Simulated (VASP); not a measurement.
## CoIrC4N4: relaxation of cell and atoms with PBE

Crystal: CoIrC4N4.

```
Co Ir C N
1.0
     5.88262    0.00000    0.00000
     0.00000    5.88262    0.00000
     0.00000    0.00000    5.88262
Co Ir C N
1 1 4 4
Direct
  0.50000 0.50000 0.50000
  0.00000 0.00000 0.00000
  0.18814 0.18814 0.18814
  0.18814 0.81186 0.81186
  0.81186 0.18814 0.81186
  0.81186 0.81186 0.18814
  0.30297 0.30297 0.30297
  0.30297 0.69703 0.69703
  0.69703 0.30297 0.69703
  0.69703 0.69703 0.30297
```

```yaml
Program: VASP 6.6.1
Task: relaxation of cell and atoms
Functional: PBE
Potentials_or_basis: VASP PAW PBE potentials, release 64 (Co, Ir, C, N)
Cutoff: 600 eV
k_mesh: 4 × 4 × 4
Occupations: gaussian, width 0.1 eV
Spin: collinear spin, ferrimagnetic start
Starting_moments: "[-3.0, 1.0, 0.0, 0.0, 0.0, 0.0, 0.0, 0.0, 0.0, 0.0] μB"
Dipole_correction: no
Further_INCAR_settings: ALGO = Normal; EDIFF = 1e-07; IBRION = 2; EDIFFG = -0.04; NSW = 90; ISIF = 3
```

| Property | Result |
| --- | --- |
| Relaxed volume | 19.42 Å³/atom |
| Relaxed cell | a = 5.791 Å, b = 5.791 Å, c = 5.791 Å, α = 90.00°, β = 90.00°, γ = 90.00° |
| Space group after relaxing (to 0.1 Å) | P-43m (No. 215) |
| Energy gained by relaxing | 40.2 meV/atom |
| Ionic steps | 12 |
| Pressure after relaxing | 0.0 GPa |
| Largest force after relaxing | 0.024 eV/Å |
| Net moment | -0.09 μB per cell |
| Site moments | Co -2.09; Ir +1.16; C +0.01; N +0.08 μB |
| Valence electrons inside the program's atomic spheres | Co 8.19; Ir 8.69; C 2.57; N 3.87 |

Forces on the atoms (eV/Å):
```
Co   0.000  0.000  0.000
Ir   0.000  0.000  0.000
C    0.011  0.011  0.011
C    0.011 -0.011 -0.011
C   -0.011  0.011 -0.011
C   -0.011 -0.011  0.011
N    0.014  0.014  0.014
N    0.014 -0.014 -0.014
N   -0.014  0.014 -0.014
N   -0.014 -0.014  0.014
```

Step by step:
```
step  energy change (eV)  largest force (eV/Å)  pressure (GPa)  volume (Å³)
   1              0.0000                2.3456            1.27       203.57
   2              1.9647                8.0146          -11.99       208.36
   3             -0.0786                1.6641           -1.48       204.27
   4             -0.3431                0.6120           -2.48       201.99
   5             -0.3499                0.5566           -2.57       201.56
   6              0.1467                5.8240            6.93       193.41
   7             -0.3682                0.3939           -1.26       200.20
   8             -0.4005                0.1036           -0.20       194.95
   9             -0.4006                0.1291           -0.15       194.69
  10             -0.3972                0.4728            0.73       193.69
  11             -0.4009                0.0928            0.05       194.47
  12             -0.4016                0.0244            0.05       194.17
```

Final structure:
```
CELL_PARAMETERS angstrom
5.79068 0.00000 0.00000
0.00000 5.79068 0.00000
0.00000 0.00000 5.79068
ATOMIC_POSITIONS crystal
Co 0.50000 0.50000 0.50000
Ir 0.00000 0.00000 0.00000
C 0.19452 0.19452 0.19452
C 0.19452 0.80548 0.80548
C 0.80548 0.19452 0.80548
C 0.80548 0.80548 0.19452
N 0.31253 0.31253 0.31253
N 0.31253 0.68747 0.68747
N 0.68747 0.31253 0.68747
N 0.68747 0.68747 0.31253
```

Levels at points of the mesh, in eV from the Fermi level:
Spin up:
```tsv
k point	band 25	band 26	band 27	band 28	band 29	band 30
(0.00, 0.00, 0.00)	-0.93	-0.62	-0.62	0.74	0.75	0.75
(0.50, 0.00, 0.00)	-0.79	-0.79	-0.01	0.82	0.94	0.94
(0.50, 0.50, 0.00)	-0.66	-0.66	-0.01	0.80	0.87	0.87
(0.50, 0.50, 0.50)	-0.70	-0.54	-0.54	0.73	0.73	0.73
```
Spin down:
```csv
k point,band 24,band 25,band 26,band 27,band 28,band 29,band 30,band 31
"(0.00, 0.00, 0.00)",-1.63,-1.63,-1.24,-1.24,-0.05,-0.05,-0.05,4.84
"(0.50, 0.00, 0.00)",-1.87,-1.78,-1.78,-1.13,0.30,0.43,0.43,4.18
"(0.50, 0.50, 0.00)",-1.82,-1.74,-1.74,-1.14,0.35,0.43,0.43,4.30
"(0.50, 0.50, 0.50)",-1.62,-1.62,-1.13,-1.13,0.11,0.11,0.11,4.74
```

Run time: 16 min on 1 thread of Intel(R) Xeon(R) 6975P-C (Granite Rapids), on a shared host, peak memory 0.51 GiB.

Caveat: spin-orbit coupling is left out, which moves the levels of the heavy elements. With open d or f shells a metallic result of PBE can be an artefact of self-interaction; +U or a hybrid may open a gap.
